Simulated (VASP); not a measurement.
# Al3N (Pm-3m) in VASP: a series of runs

Al3N is run at these levels: PBE; tasks: single point.

Program: VASP 6.6.1. These are calculated values, not measurements. Logs are shortened: lines on timing, memory, paths and dates and some standing lists are left out, and cuts for length are marked.

### Step 1. The cell of the first run

Symmetry: Pm-3m, No. 221, cubic system. Conventional cell: a = 4.039 Å, b = 4.039 Å, c = 4.039 Å, α = 90.00°, β = 90.00°, γ = 90.00°. Al (site symmetry 4/mmm) has 2 N at 2.02 Å within 2.7 Å. Within 2.7 Å of N (site symmetry m-3m) lie 6 Al at 2.02 Å.

### Step 2. Single point, PBE

File INCAR:

```
PREC = Accurate ; ENCUT = 600
EDIFF = 1E-6 ; ISMEAR = 0
SIGMA = 0.1 ; LREAL = False
LASPH = True ; NELM = 120
ALGO = Normal ; ISIF = 2
LWAVE = False ; LCHARG = False
GGA = PE ; NBANDS = 15
GGA_COMPAT = False
```

File KPOINTS:

```
regular mesh
0
Gamma
  4 4 4
```

File POSCAR:

```
Al3N
1.0
    4.0388477949      0.0000000000      0.0000000000
    0.0000000000      4.0388477949      0.0000000000
    0.0000000000      0.0000000000      4.0388477949
Al N
3 1
Direct
    0.5000000000      0.0000000000      0.0000000000
    0.0000000000      0.5000000000      0.0000000000
    0.0000000000      0.0000000000      0.5000000000
    0.0000000000      0.0000000000      0.0000000000
```

Potentials or basis: VASP PAW PBE potentials, release 64 (Al, N).

On the command line:

```console
$ cat potpaw_PBE.64/Al/POTCAR potpaw_PBE.64/N/POTCAR > POTCAR
$ mpirun -np 1 vasp_std > vasp.out
```

OUTCAR:

```text
PREC = Accurate
   ENCUT = 600
   EDIFF = 1E-6
   ISMEAR = 0
   LREAL = False
   LASPH = True
   NELM = 120
   ISIF = 2
   GGA = PE

 ion  position               nearest neighbor table
   1  0.500  0.000  0.000-   4 2.02   4 2.02   2 2.86   3 2.86   2 2.86   2 2.86   3 2.86   3 2.86
                             3 2.86   2 2.86
   2  0.000  0.500  0.000-   4 2.02   4 2.02   1 2.86   3 2.86   1 2.86   3 2.86   3 2.86   3 2.86
                             1 2.86   1 2.86
   3  0.000  0.000  0.500-   4 2.02   4 2.02   1 2.86   1 2.86   2 2.86   2 2.86   2 2.86   2 2.86
                             1 2.86   1 2.86
   4  0.000  0.000  0.000-   1 2.02   2 2.02   3 2.02   3 2.02   2 2.02   1 2.02

  LATTYP: Found a simple cubic cell.
 ALAT       =     4.0388477949

  Lattice vectors:

 A1 = (   4.0388477949,   0.0000000000,   0.0000000000)
 A2 = (   0.0000000000,   4.0388477949,   0.0000000000)
 A3 = (   0.0000000000,   0.0000000000,   4.0388477949)

Analysis of symmetry for initial positions (statically):
=====================================================================
 Subroutine PRICEL returns:
 Original cell was already a primitive cell.

 Routine SETGRP: Setting up the symmetry group for a
 simple cubic supercell.

 Subroutine GETGRP returns: Found 48 space group operations
 (whereof 48 operations were pure point group operations)
 out of a pool of 48 trial point group operations.

The static configuration has the point symmetry O_h .

Analysis of symmetry for dynamics (positions and initial velocities):
=====================================================================
 Subroutine PRICEL returns:
 Original cell was already a primitive cell.

 Routine SETGRP: Setting up the symmetry group for a
 simple cubic supercell.

 Subroutine GETGRP returns: Found 48 space group operations
 (whereof 48 operations were pure point group operations)
 out of a pool of 48 trial point group operations.

The dynamic configuration has the point symmetry O_h .

 Subroutine INISYM returns: Found 48 space group operations
 (whereof 48 operations are pure point group operations),
 and found     1 'primitive' translations

----------------------------------------------------------------------------------------

                                     Primitive cell

  volume of cell :      65.8829

  direct lattice vectors                    reciprocal lattice vectors
     4.038847795  0.000000000  0.000000000     0.247595366  0.000000000  0.000000000
     0.000000000  4.038847795  0.000000000     0.000000000  0.247595366  0.000000000
     0.000000000  0.000000000  4.038847795     0.000000000  0.000000000  0.247595366

  length of vectors
     4.038847795  4.038847795  4.038847795     0.247595366  0.247595366  0.247595366

  position of ions in fractional coordinates (direct lattice)
     0.500000000  0.000000000  0.000000000
     0.000000000  0.500000000  0.000000000
     0.000000000  0.000000000  0.500000000
     0.000000000  0.000000000  0.000000000

  ion indices of the primitive-cell ions
   primitive index   ion index
                 1           1
                 2           2
                 3           3
                 4           4

----------------------------------------------------------------------------------------

 KPOINTS: regular mesh

Automatic generation of k-mesh.
 Grid dimensions read from file:
 generate k-points for:    4    4    4

 Generating k-lattice:

  Cartesian coordinates                     Fractional coordinates (reciprocal lattice)
     0.061898842  0.000000000  0.000000000     0.250000000  0.000000000  0.000000000
     0.000000000  0.061898842  0.000000000     0.000000000  0.250000000  0.000000000
     0.000000000  0.000000000  0.061898842     0.000000000  0.000000000  0.250000000

  Length of vectors
     0.061898842  0.061898842  0.061898842

  Shift w.r.t. Gamma in fractional coordinates (k-lattice)
     0.000000000  0.000000000  0.000000000

 Subroutine IBZKPT returns following result:
 ===========================================

 Found     10 irreducible k-points:

 Following reciprocal coordinates:
            Coordinates               Weight
  0.000000  0.000000  0.000000      1.000000
  0.250000  0.000000  0.000000      6.000000
  0.500000  0.000000  0.000000      3.000000
  0.250000  0.250000  0.000000     12.000000
  0.500000  0.250000  0.000000     12.000000
  0.500000  0.500000  0.000000      3.000000
  0.250000  0.250000  0.250000      8.000000
  0.500000  0.250000  0.250000     12.000000
  0.500000  0.500000  0.250000      6.000000
  0.500000  0.500000  0.500000      1.000000
   k-points           NKPTS =     10   k-points in BZ     NKDIM =     10   number of bands    NBANDS=     15
   number of dos      NEDOS =    301   number of ions     NIONS =      4
   total plane-waves  NPLWV =  32768
   dimension x,y,z NGX =    32 NGY =   32 NGZ =   32
   dimension x,y,z NGXF=    64 NGYF=   64 NGZF=   64
   ions per type =               3   1
   NGX,Y,Z   is equivalent  to a cutoff of  13.17, 13.17, 13.17 a.u.
   NGXF,Y,Z  is equivalent  to a cutoff of  26.34, 26.34, 26.34 a.u.
 SYSTEM =  unknown system
   PREC   = accura    normal or accurate (medium, high low for compatibility)
   ISTART =      0    job   : 0-new  1-cont  2-samecut
   ICHARG =      2    charge: 1-file 2-atom 10-const
   ISPIN  =      1    spin polarized calculation?
   LNONCOLLINEAR =      F non collinear calculations
   LSORBIT =      F    spin-orbit coupling
   LASPH  =      T    aspherical Exc in radial PAW
   ENCUT  =  600.0 eV  44.10 Ry    6.64 a.u.   8.07  8.07  8.07*2*pi/ulx,y,z
   NELM   =    120;   NELMIN=  2; NELMDL= -5     # of ELM steps
   EDIFF  = 0.1E-05   stopping-criterion for ELM
   LREAL  =      F    real-space projection
   EDIFFG = 0.1E-04   stopping-criterion for IOM
   NSW    =      0    number of steps for IOM
   IBRION =     -1    ionic relax: 0-MD 1-quasi-New 2-CG
   NFREE  =      0    steps in history (QN), initial steepest desc. (CG)
   ISIF   =      2    stress and relaxation
   ISYM   =      2    0-nonsym 1-usesym 2-fastsym
   POTIM  = 0.5000    time-step for ionic-motion
   TEBEG  =    0.0;   TEEND  =   0.0 temperature during run
   PSTRESS=    0.0 pullay stress
   NELECT =      14.0000    total number of electrons
   NUPDOWN=      -1.0000    fix difference up-down
   EMIN   =  10.00;   EMAX   =-10.00  energy-range for DOS
   EFERMI =   0.00;   METHOD = LEGACY
   ISMEAR =     0;   SIGMA  =   0.10  broadening in eV -4-tet -1-fermi 0-gaus
   EFERMI_NEDOS =   21; number of points for ismear=-14 and -15
   IALGO  =     38    algorithm
   IMIX   =      4    mixing-type and parameters
     AMIX     =   0.40;   BMIX     =  1.00
     AMIX_MAG =   1.60;   BMIX_MAG =  1.00
  volume/ion in A,a.u.               =      16.47       111.15
  Fermi-wavevector in a.u.,A,eV,Ry     =   0.976922  1.846115 12.985090  0.954377
  Thomas-Fermi vector in A             =   2.107579
   LORBIT       =      0    0 simple, 1 ext, 2 COOP (PROOUT), +10 PAW based schemes
   GGA     = PE    functional components
   LHFCALC =     F    Hartree Fock is set to
   AEXX    =    0.0000 exact exchange contribution
   IVDW    =     0    specifies the selected vdW correction
   LEPSILON=     F    determine dielectric tensor
   LRPA    =     F    only Hartree local field effects (RPA)
 non-spin polarized calculation
 Gauss-broadening in eV      SIGMA  =   0.10
  energy-cutoff  :      600.00
  volume of cell :       65.88
 maximum number of plane-waves:      2272
   NGX = 17   NGY = 17   NGZ = 17

 number of electron      14.0000002 magnetization

 Free energy of the ion-electron system (eV)
  ---------------------------------------------------
  ext. energy  EPLUGINS =         0.00000000
  ---------------------------------------------------
  free energy    TOTEN  =       -18.01836250 eV

  energy without entropy =      -18.01180809  energy(sigma->0) =      -18.01508530

 E-fermi :   6.1621     XC(G=0):  -9.6403

 val. band max:        6.0556337966   @ k =   0.5000   0.2500   0.0000
 cond. band min:       6.2527048863   @ k =   0.2500   0.2500   0.2500
 fundamental gap:      0.1970710896
 Fermi energy:         6.1620633412

 k-point     1 :       0.0000    0.0000    0.0000
  band No.  band energies     occupation
      1     -11.2588      2.00000
      2      -0.6079      2.00000
      3      -0.6079      2.00000
      4      -0.6079      2.00000
      5       0.1769      2.00000
      6       5.3779      2.00000
      7       5.3779      2.00000
      8       9.1216      0.00000
      9       9.1216      0.00000
     10       9.1216      0.00000
     11      12.2042      0.00000
     12      12.2042      0.00000
     13      12.2042      0.00000
     14      12.3661      0.00000
     15      12.3661      0.00000

 k-point     2 :       0.2500    0.0000    0.0000
  band No.  band energies     occupation
      1     -11.1485      2.00000
      2      -1.9756      2.00000
      3      -0.5026      2.00000
      4      -0.5026      2.00000
      5       1.3565      2.00000
      6       5.4001      2.00000
      7       5.9101      1.99963
      8       8.2719      0.00000
      9       8.2719      0.00000
     10       9.5685      0.00000
     11      10.1582      0.00000
     12      10.8087      0.00000
     13      10.8087      0.00000
     14      12.5586      0.00000
     15      15.7736      0.00000
[... 113 lines left out ...]
      3      -1.9806      2.00000
      4      -1.0687      2.00000
      5       3.1883      2.00000
      6       4.6280      2.00000
      7       4.6280      2.00000
      8       6.5494      0.00000
      9       8.4584      0.00000
     10       8.4584      0.00000
     11       9.3362      0.00000
     12      12.9829      0.00000
     13      14.1572      0.00000
     14      14.1572      0.00000
     15      14.9891      0.00000

 k-point    10 :       0.5000    0.5000    0.5000
  band No.  band energies     occupation
      1     -10.6383      2.00000
      2      -1.7258      2.00000
      3      -1.7258      2.00000
      4      -1.7258      2.00000
      5       3.6529      2.00000
      6       3.6529      2.00000
      7       3.6529      2.00000
      8       7.8012      0.00000
      9       8.5352      0.00000
     10       8.5352      0.00000
     11       8.5352      0.00000
     12      11.5574      0.00000
     13      15.6973      0.00000
     14      15.6973      0.00000
     15      17.8879      0.00000

------------------------ aborting loop because EDIFF is reached ----------------------------------------

  FORCE on cell =-STRESS in cart. coord.  units (eV):
  Direction    XX          YY          ZZ          XY          YZ          ZX
  --------------------------------------------------------------------------------------
  -------------------------------------------------------------------------------------
  Total       -0.9507113     -0.9507113     -0.9507113     -0.0000000      0.0000000     -0.0000000
  in kB      -23.1199432    -23.1199432    -23.1199432     -0.0000000      0.0000000     -0.0000000
  external PRESSURE =     -23.1199432 kB  Pullay stress =       0.0000000 kB

 VOLUME and BASIS-vectors are now :
 -----------------------------------------------------------------------------
  energy-cutoff  :      600.00
  volume of cell :       65.88
      direct lattice vectors                 reciprocal lattice vectors
     4.038847795  0.000000000  0.000000000     0.247595366  0.000000000  0.000000000
     0.000000000  4.038847795  0.000000000     0.000000000  0.247595366  0.000000000
     0.000000000  0.000000000  4.038847795     0.000000000  0.000000000  0.247595366

 POSITION                                       TOTAL-FORCE (eV/Angst)
 -----------------------------------------------------------------------------------
      2.01942      0.00000      0.00000         0.000000      0.000000      0.000000
      0.00000      2.01942      0.00000         0.000000      0.000000      0.000000
      0.00000      0.00000      2.01942         0.000000      0.000000      0.000000
      0.00000      0.00000      0.00000         0.000000      0.000000      0.000000
 -----------------------------------------------------------------------------------
    total drift:                               -0.000000     -0.000000     -0.000000

  FREE ENERGIE OF THE ION-ELECTRON SYSTEM (eV)
  ---------------------------------------------------
  free  energy   TOTEN  =       -18.0183625011 eV

  energy  without entropy=      -18.0118080944  energy(sigma->0) =      -18.01508530
```

Wall time 22 s (1 thread of Intel Xeon 8481C, shared host); peak memory 0.17 GiB.

What came out:

| Quantity | Value |
| --- | --- |
| Free energy | -18.0184 eV |
| Pressure | -2.3 GPa |
| Band gap on the k mesh | zero (bands 7 and 8 overlap by 1.18 eV) |

Levels at points of the mesh, in eV from the Fermi level:
| k point | band 3 | band 4 | band 5 | band 6 | band 7 | band 8 | band 9 | band 10 | band 11 | band 12 |
| --- | --- | --- | --- | --- | --- | --- | --- | --- | --- | --- |
| (0.00, 0.00, 0.00) | -6.77 | -6.77 | -5.99 | -0.78 | -0.78 | 2.96 | 2.96 | 2.96 | 6.04 | 6.04 |
| (0.50, 0.00, 0.00) | -6.55 | -6.55 | -4.01 | -1.40 | 0.95 | 1.34 | 1.34 | 1.87 | 4.58 | 4.58 |
| (0.50, 0.50, 0.00) | -8.36 | -6.37 | -3.32 | -1.23 | -0.22 | -0.22 | 2.12 | 2.12 | 5.70 | 5.70 |
| (0.50, 0.50, 0.50) | -7.89 | -7.89 | -2.51 | -2.51 | -2.51 | 1.64 | 2.37 | 2.37 | 2.37 | 5.40 |

Caveat: the k points lie up to 0.39 Å⁻¹ apart, too coarse for converged energies and pressures of a metal.

### Step 3. Single point, PBE, collinear spin, ferromagnetic start

File INCAR:

```
PREC = Accurate
ENCUT = 600
EDIFF = 1E-6
ISMEAR = 0
SIGMA = 0.1
LREAL = F
LASPH = T
NELM = 200
ALGO = Normal
ISIF = 2
LWAVE = F
LCHARG = T
ISPIN = 2
MAGMOM = 0 0 0 1
LORBIT = 11
GGA = PE
LELF = T
LVHAR = T
NBANDS = 19
GGA_COMPAT = F
```

File KPOINTS:

```
Automatic mesh
0
Gamma
  4 4 4
```

POSCAR is that of step 2.

Potentials or basis: VASP PAW PBE potentials, release 64 (Al, N).

On the command line:

```console
$ cat potpaw_PBE.64/Al/POTCAR potpaw_PBE.64/N/POTCAR > POTCAR
$ mpirun -np 1 vasp_std > vasp.out
```

It took 26 s on 1 thread of Intel Xeon 8481C, shared host; peak memory 0.2 GiB.

The run converged. Its results:

| Item | Value |
| --- | --- |
| Free energy | -18.0184 eV |
| Pressure | -2.3 GPa |
| Band gap on the k mesh | zero (filled and empty bands overlap) |
| Net moment | 0.00 μB per cell |
| Valence electrons inside the program's atomic spheres | Al 0.71; N 3.81 |

Levels at points of the mesh, in eV from the Fermi level:
Spin up:
| k point | band 4 | band 5 | band 6 | band 7 | band 8 | band 9 | band 10 | band 11 |
| --- | --- | --- | --- | --- | --- | --- | --- | --- |
| (0.00, 0.00, 0.00) | -6.77 | -5.99 | -0.78 | -0.78 | 2.96 | 2.96 | 2.96 | 6.04 |
| (0.50, 0.00, 0.00) | -6.55 | -4.01 | -1.40 | 0.95 | 1.34 | 1.34 | 1.87 | 4.58 |
| (0.50, 0.50, 0.00) | -6.37 | -3.32 | -1.23 | -0.22 | -0.22 | 2.12 | 2.12 | 5.70 |
| (0.50, 0.50, 0.50) | -7.89 | -2.51 | -2.51 | -2.51 | 1.64 | 2.37 | 2.37 | 2.37 |
Spin down:
```
           k point  band 4  band 5  band 6  band 7  band 8  band 9  band 10  band 11
(0.00, 0.00, 0.00)   -6.77   -5.99   -0.78   -0.78    2.96    2.96     2.96     6.04
(0.50, 0.00, 0.00)   -6.55   -4.01   -1.40    0.95    1.34    1.34     1.87     4.58
(0.50, 0.50, 0.00)   -6.37   -3.32   -1.23   -0.22   -0.22    2.12     2.12     5.70
(0.50, 0.50, 0.50)   -7.89   -2.51   -2.51   -2.51    1.64    2.37     2.37     2.37
```

Caveat: the k points lie up to 0.39 Å⁻¹ apart, too coarse for converged energies and pressures of a metal.

### Step 4. Single point, PBE

This run uses another cell than the first one, of 16.11 Å³/atom.

File INCAR:

```
ALGO = Normal
EDIFF = 1E-6
ENCUT = 600
GGA = PE
GGA_COMPAT = F
ISIF = 2
ISMEAR = 0
LASPH = T
LCHARG = T
LELF = T
LREAL = F
LVHAR = T
LWAVE = F
NBANDS = 15
NELM = 120
PREC = Accurate
SIGMA = 0.1
```

File KPOINTS:

```
k-points
0
Gamma
  12 12 12
```

File POSCAR:

```
Al3N
1.0
    4.0091156240      0.0000000000      0.0000000000
    0.0000000000      4.0091156240      0.0000000000
    0.0000000000      0.0000000000      4.0091156240
Al N
3 1
Direct
    0.5000000000      0.0000000000      0.0000000000
    0.0000000000      0.5000000000      0.0000000000
    0.0000000000      0.0000000000      0.5000000000
    0.0000000000      0.0000000000      0.0000000000
```

On the command line:

```console
$ cat potpaw_PBE.64/Al/POTCAR potpaw_PBE.64/N/POTCAR > POTCAR
$ mpirun -np 1 vasp_std > vasp.out
```

Wall time 51 s (1 thread of Intel Xeon 8481C, shared host); peak memory 0.22 GiB.

The run converged. Its results:

```yaml
Free_energy: -18.0249 eV
Pressure: -0.1 GPa
Band_gap_on_the_k_mesh: zero (bands 7 and 8 overlap by 1.57 eV)
```

Levels at points of the mesh, in eV from the Fermi level:
```tsv
k point	band 5	band 6	band 7	band 8	band 9	band 10
(0.00, 0.00, 0.00)	-6.18	-0.88	-0.88	2.86	2.86	2.86
(0.50, 0.00, 0.00)	-4.15	-1.61	0.95	1.20	1.20	1.74
(0.50, 0.50, 0.00)	-3.54	-1.28	-0.40	-0.40	2.00	2.00
(0.50, 0.50, 0.50)	-2.71	-2.71	-2.71	1.44	2.30	2.30
```

### Step 5. Overview

```csv
spin,cell,k mesh,gap on the mesh (eV),pressure (GPa)
off,"a = 4.039 Å, 4 atoms",4 × 4 × 4,none,-2.3
"collinear, ferromagnetic start","a = 4.039 Å, 4 atoms",4 × 4 × 4,none,-2.3
off,"a = 4.009 Å, 4 atoms",12 × 12 × 12,none,-0.1
```

Alike in all rows: task single point; level PBE; potentials or basis VASP PAW PBE potentials, release 64 (Al, N); cutoff (eV) 600; smearing gaussian 0.1 eV.

Caveats: some runs use coarse meshes.

Absolute energies hang on the potentials; compare differences alone.

The gap in the log of VASP goes by the Fermi energy; the results here count the filled bands.